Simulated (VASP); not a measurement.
Set up this calculation in VASP 6.6.1, as the native input.

| Quantity | Value |
| --- | --- |
| Task | single point |
| Functional | PBE |
| Potentials or basis | VASP PAW PBE potentials, release 64 (Zn, S) |
| Cutoff | 500 eV |
| k mesh | 3 × 3 × 3 |
| Occupations | gaussian, width 0.2 eV |
| Spin | no spin polarisation |
| Dipole correction | no |
| Further INCAR settings | ALGO = Normal; EDIFF = 1e-06; NBANDS = 39 |

The structure of Zn3S4 lies in POSCAR:

```
Zn3S4
1.0
    5.2876556692      0.0000000000      0.0000000000
    0.0000000000      5.2876556692      0.0000000000
    0.0000000000      0.0000000000      5.2876556692
Zn S
3 4
Direct
    0.0000000000      0.0000000000      0.5000000000
    0.5000000000      0.0000000000      0.0000000000
    0.0000000000      0.5000000000      0.0000000000
    0.7432216968      0.7432216968      0.7432216968
    0.2567783032      0.2567783032      0.7432216968
    0.2567783032      0.7432216968      0.2567783032
    0.7432216968      0.2567783032      0.2567783032
```

The cell was generated, and may not be a known phase.

One way to write it, as run:

INCAR

```
SYSTEM = Zn3S4
  PREC = Accurate
  ENCUT = 500
  EDIFF = 1E-6
  ISMEAR = 0
  SIGMA = 0.2
  LREAL = .FALSE.
  LASPH = .TRUE.
  NELM = 120
  ALGO = Normal
  ISIF = 2
  LWAVE = .FALSE.
  LCHARG = .TRUE.
  GGA = PE
  LELF = .TRUE.
  LVHAR = .TRUE.
  NBANDS = 39
  GGA_COMPAT = .FALSE.
```

KPOINTS

```
regular mesh
0
G
  3 3 3
  0 0 0
```

Potentials or basis: VASP PAW PBE potentials, release 64 (Zn, S).

Run with:

```sh
$ cat potpaw_PBE.64/Zn/POTCAR potpaw_PBE.64/S/POTCAR > POTCAR
$ mpirun -np 1 vasp_std > vasp.out
```

It gave:

```yaml
Pressure: 0.7 GPa
Largest_force: 0.072 eV/Å
Band_gap_on_the_k_mesh: zero (bands 30 and 31 overlap by 0.54 eV)
```

Caveat: the k points lie up to 0.40 Å⁻¹ apart, too coarse for converged energies and pressures of a metal; semilocal functionals underestimate gaps, and a narrow one can read as zero.

Run time: 21 s on 1 thread of Intel(R) Xeon(R) Processor (Emerald Rapids), with other jobs on the host, peak memory 0.24 GiB.
